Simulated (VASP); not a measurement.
# CeCr3 (Fm-3m) in VASP: single point with r2SCAN

Aim: the single point of CeCr3 with r2SCAN.

Everything below comes from runs of VASP 6.6.1. Logs are shortened: lines on timing, memory, paths and dates and some standing lists are left out, and cuts for length are marked.

**1. The cell of the first run**

It takes space group Fm-3m (No. 225, cubic). Conventional cell: a = 7.032 Å, b = 7.032 Å, c = 7.032 Å, α = 90.00°, β = 90.00°, γ = 90.00°. Within 4.0 Å of Cr (site symmetry -43m) lie 10 Cr at 3.05 to 3.52 Å and 4 Ce at 3.05 Å. Cr (site symmetry m-3m) has 8 Cr at 3.05 Å and 6 Ce at 3.52 Å within 4.0 Å. Ce (site symmetry m-3m) has 14 Cr at 3.05 to 3.52 Å within 4.0 Å.

**2. Single point, r2SCAN**

The input, POSCAR:

```
CeCr3
1.0
    0.0000000000      3.5161321400      3.5161321400
    3.5161321400      0.0000000000      3.5161321400
    3.5161321400      3.5161321400      0.0000000000
Cr Ce
3 1
Direct
    0.2500000000      0.2500000000      0.2500000000
    0.7500000000      0.7500000000      0.7500000000
    0.5000000000      0.5000000000      0.5000000000
    0.0000000000      0.0000000000      0.0000000000
```

The input, INCAR.step1:

```
PREC     = Accurate       # precision mode
ENCUT    = 800            # plane-wave cutoff, eV
ISMEAR   = 1              # smearing method
SIGMA    = 0.2539         # smearing width, eV
LREAL    = F              # projectors in reciprocal space
LASPH    = T              # aspherical terms in the spheres
NELM     = 200            # most SCF steps
NBANDS   = 32             # bands
GGA      = PE             # functional
ALGO     = Normal         # electronic algorithm
EDIFF    = 1E-5           # SCF threshold, eV
LWAVE    = T              # write WAVECAR
LCHARG   = F              # write CHGCAR
GGA_COMPAT= F            
LMAXMIX  = 6              # l up to which the mixer works
```

The input, INCAR.step2:

```
PREC     = Accurate       # precision mode
ENCUT    = 800            # plane-wave cutoff, eV
EDIFF    = 1E-6           # SCF threshold, eV
ISMEAR   = 1              # smearing method
SIGMA    = 0.2539         # smearing width, eV
LREAL    = F              # projectors in reciprocal space
LASPH    = T              # aspherical terms in the spheres
NELM     = 200            # most SCF steps
ALGO     = Normal         # electronic algorithm
ISIF     = 2              # what is computed and relaxed
LWAVE    = F              # write WAVECAR
LCHARG   = F              # write CHGCAR
METAGGA  = R2SCAN         # meta-GGA
LMIXTAU  = T            
NBANDS   = 32             # bands
ISTART   = 1            
GGA_COMPAT= F            
LMAXMIX  = 6              # l up to which the mixer works
```

The input, KPOINTS:

```
regular mesh
0
Gamma
  5 5 5
```

Potentials or basis: VASP PAW PBE potentials, release 64 (Cr_pv, Ce).

Run with:

```console
$ cat potpaw_PBE.64/Cr_pv/POTCAR potpaw_PBE.64/Ce/POTCAR > POTCAR
$ cp INCAR.step1 INCAR
$ mpirun -np 1 vasp_std > vasp.out
$ cp INCAR.step2 INCAR
$ mpirun -np 1 vasp_std > vasp.out
```

OUTCAR:

```text
PREC = Accurate
   ENCUT = 800
   EDIFF = 1E-6
   ISMEAR = 1
   LREAL = F
   LASPH = T
   NELM = 200
   ISIF = 2
   METAGGA = R2SCAN
   ISTART = 1

 ion  position               nearest neighbor table
   1  0.250  0.250  0.250-   4 3.05   4 3.05   4 3.05   3 3.05   4 3.05   3 3.05   3 3.05   3 3.05

   2  0.750  0.750  0.750-   3 3.05   3 3.05   3 3.05   3 3.05   4 3.05   4 3.05   4 3.05   4 3.05

   3  0.500  0.500  0.500-   1 3.05   1 3.05   1 3.05   1 3.05   2 3.05   2 3.05   2 3.05   2 3.05

   4  0.000  0.000  0.000-   2 3.05   2 3.05   2 3.05   1 3.05   2 3.05   1 3.05   1 3.05   1 3.05

  LATTYP: Found a face centered cubic cell.
 ALAT       =     7.0322642800

  Lattice vectors:

 A1 = (   0.0000000000,   3.5161321400,   3.5161321400)
 A2 = (   3.5161321400,   0.0000000000,   3.5161321400)
 A3 = (   3.5161321400,   3.5161321400,   0.0000000000)

Analysis of symmetry for initial positions (statically):
=====================================================================
 Subroutine PRICEL returns:
 Original cell was already a primitive cell.

 Routine SETGRP: Setting up the symmetry group for a
 face centered cubic supercell.

 Subroutine GETGRP returns: Found 48 space group operations
 (whereof 48 operations were pure point group operations)
 out of a pool of 48 trial point group operations.

The static configuration has the point symmetry O_h .

Analysis of symmetry for dynamics (positions and initial velocities):
=====================================================================
 Subroutine PRICEL returns:
 Original cell was already a primitive cell.

 Routine SETGRP: Setting up the symmetry group for a
 face centered cubic supercell.

 Subroutine GETGRP returns: Found 48 space group operations
 (whereof 48 operations were pure point group operations)
 out of a pool of 48 trial point group operations.

The dynamic configuration has the point symmetry O_h .

 Subroutine INISYM returns: Found 48 space group operations
 (whereof 48 operations are pure point group operations),
 and found     1 'primitive' translations

----------------------------------------------------------------------------------------

                                     Primitive cell

  volume of cell :      86.9412

[... 74 lines left out ...]
   LASPH  =      T    aspherical Exc in radial PAW
   ENCUT  =  800.0 eV  58.80 Ry    7.67 a.u.  11.47 11.47 11.47*2*pi/ulx,y,z
   NELM   =    200;   NELMIN=  2; NELMDL=  0     # of ELM steps
   EDIFF  = 0.1E-05   stopping-criterion for ELM
   LREAL  =      F    real-space projection
   EDIFFG = 0.1E-04   stopping-criterion for IOM
   NSW    =      0    number of steps for IOM
   IBRION =     -1    ionic relax: 0-MD 1-quasi-New 2-CG
   NFREE  =      0    steps in history (QN), initial steepest desc. (CG)
   ISIF   =      2    stress and relaxation
   ISYM   =      2    0-nonsym 1-usesym 2-fastsym
   POTIM  = 0.5000    time-step for ionic-motion
   TEBEG  =    0.0;   TEEND  =   0.0 temperature during run
   PSTRESS=    0.0 pullay stress
   NELECT =      48.0000    total number of electrons
   NUPDOWN=      -1.0000    fix difference up-down
   EMIN   =  10.00;   EMAX   =-10.00  energy-range for DOS
   EFERMI =   0.00;   METHOD = LEGACY
   ISMEAR =     1;   SIGMA  =   0.25  broadening in eV -4-tet -1-fermi 0-gaus
   EFERMI_NEDOS =   21; number of points for ismear=-14 and -15
   IALGO  =     38    algorithm
   IMIX   =      4    mixing-type and parameters
     AMIX     =   0.40;   BMIX     =  1.00
     AMIX_MAG =   1.60;   BMIX_MAG =  1.00
  volume/ion in A,a.u.               =      21.74       146.68
  Fermi-wavevector in a.u.,A,eV,Ry     =   1.343013  2.537926 24.540592  1.803683
  Thomas-Fermi vector in A             =   2.471120
   LORBIT       =      0    0 simple, 1 ext, 2 COOP (PROOUT), +10 PAW based schemes
   METAGGA = R2SCAN    functional components
   LHFCALC =     F    Hartree Fock is set to
   AEXX    =    0.0000 exact exchange contribution
   IVDW    =     0    specifies the selected vdW correction
   LEPSILON=     F    determine dielectric tensor
   LRPA    =     F    only Hartree local field effects (RPA)
 non-spin polarized calculation
 Methfessel and Paxton  Order N= 1 SIGMA  =   0.25
  energy-cutoff  :      800.00
  volume of cell :       86.94
 maximum number of plane-waves:      4492
 NGX is ok and might be reduce to    48

 number of electron      47.9999994 magnetization

 Free energy of the ion-electron system (eV)
  ---------------------------------------------------
  ext. energy  EPLUGINS =         0.00000000
  ---------------------------------------------------
  free energy    TOTEN  =       -69.25965300 eV

  energy without entropy =      -69.26873478  energy(sigma->0) =      -69.26268026

 E-fermi :   6.0809     XC(G=0): -11.7639

 val. band max:        6.0690890556   @ k =   0.4000   0.4000   0.0000
 cond. band min:       6.0892345159   @ k =   0.4000   0.2000   0.0000
 fundamental gap:      0.0201454603
 Fermi energy:         6.0808567678

 k-point     1 :       0.0000    0.0000    0.0000
  band No.  band energies     occupation
      1     -38.6196      2.00000
      2     -38.6196      2.00000
      3     -38.6196      2.00000
      4     -38.3390      2.00000
      5     -38.3390      2.00000
      6     -38.3390      2.00000
[... 339 lines left out ...]
     31       6.8661     -0.00011
     32       6.8691     -0.00010

------------------------ aborting loop because EDIFF is reached ----------------------------------------

  FORCE on cell =-STRESS in cart. coord.  units (eV):
  Direction    XX          YY          ZZ          XY          YZ          ZX
  --------------------------------------------------------------------------------------
  -------------------------------------------------------------------------------------
  Total      -15.5131814    -15.5131814    -15.5131814      0.0000000     -0.0000000      0.0000000
  in kB     -285.8813952   -285.8813952   -285.8813952      0.0000000     -0.0000000      0.0000000
  external PRESSURE =    -285.8813952 kB  Pullay stress =       0.0000000 kB

 VOLUME and BASIS-vectors are now :
 -----------------------------------------------------------------------------
  energy-cutoff  :      800.00
  volume of cell :       86.94
      direct lattice vectors                 reciprocal lattice vectors
     0.000000000  3.516132140  3.516132140    -0.142201709  0.142201709  0.142201709
     3.516132140  0.000000000  3.516132140     0.142201709 -0.142201709  0.142201709
     3.516132140  3.516132140  0.000000000     0.142201709  0.142201709 -0.142201709

 POSITION                                       TOTAL-FORCE (eV/Angst)
 -----------------------------------------------------------------------------------
      1.75807      1.75807      1.75807        -0.000000     -0.000000      0.000000
      5.27420      5.27420      5.27420         0.000000      0.000000      0.000000
      3.51613      3.51613      3.51613         0.000000     -0.000000     -0.000000
      0.00000      0.00000      0.00000         0.000000     -0.000000     -0.000000
 -----------------------------------------------------------------------------------
    total drift:                               -0.000000     -0.000000     -0.000000

  FREE ENERGIE OF THE ION-ELECTRON SYSTEM (eV)
  ---------------------------------------------------
  free  energy   TOTEN  =       -69.2596529951 eV

  energy  without entropy=      -69.2687347818  energy(sigma->0) =      -69.26268026
```

Wall time 7.9 min (1 thread of Intel Xeon (Emerald Rapids), shared host); peak memory 0.4 GiB.

What came out:

```
Free energy            : -69.2597 eV
Pressure               : -28.6 GPa
Band gap on the k mesh : zero (bands 24 and 25 overlap by 0.38 eV)
```

Caveat: the cell stands under tension; the PAW data sets were made with another functional, which shifts forces and pressure a little; spin-orbit coupling is left out, which moves the levels of the heavy elements; the run has no spin polarisation; semilocal functionals describe open f shells poorly, which spoils levels, moments and volumes. Spin polarisation is off, so any magnetic state and its effect on volume and gap are missing.

The gap in the log of VASP goes by the Fermi energy; the results here count the filled bands.